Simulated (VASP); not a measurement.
A run of VASP 6.6.1 is set up as follows.

File INCAR:

```
PREC = Accurate
ENCUT = 600
EDIFF = 1E-6
ISMEAR = -1
SIGMA = 0.2
LREAL = False
LASPH = True
NELM = 120
ALGO = Normal
ISIF = 2
LWAVE = False
LCHARG = False
GGA = CA
NBANDS = 15
GGA_COMPAT = False
```

File KPOINTS:

```
Automatic mesh
0
Gamma
  9 9 9
```

The input POSCAR:

```
TiC
1.0
    0.0000000000      2.1783256499      2.1783256499
    2.1783256499      0.0000000000      2.1783256499
    2.1783256499      2.1783256499      0.0000000000
Ti C
1 1
Direct
    0.0000000000      0.0000000000      0.0000000000
    0.5000000000      0.5000000000      0.5000000000
```

Potentials or basis: VASP PAW LDA potentials, release 64 (Ti_sv, C).

Command:

```bash
$ cat potpaw_LDA.64/Ti_sv/POTCAR potpaw_LDA.64/C/POTCAR > POTCAR
$ mpirun -np 1 vasp_std > vasp.out
```

(1) Estimate the band gap on the k mesh.

(2) Predict the pressure.

Answers

(1) zero (bands 8 and 9 overlap by 1.00 eV).

(2) -15.8 GPa.

Caveat: the cell stands under tension.

Cost: the LDA single point behind this (2 atoms in its input) took 9.8 s of wall time on one MPI rank of Intel Xeon 8481C. The host was shared with other jobs.
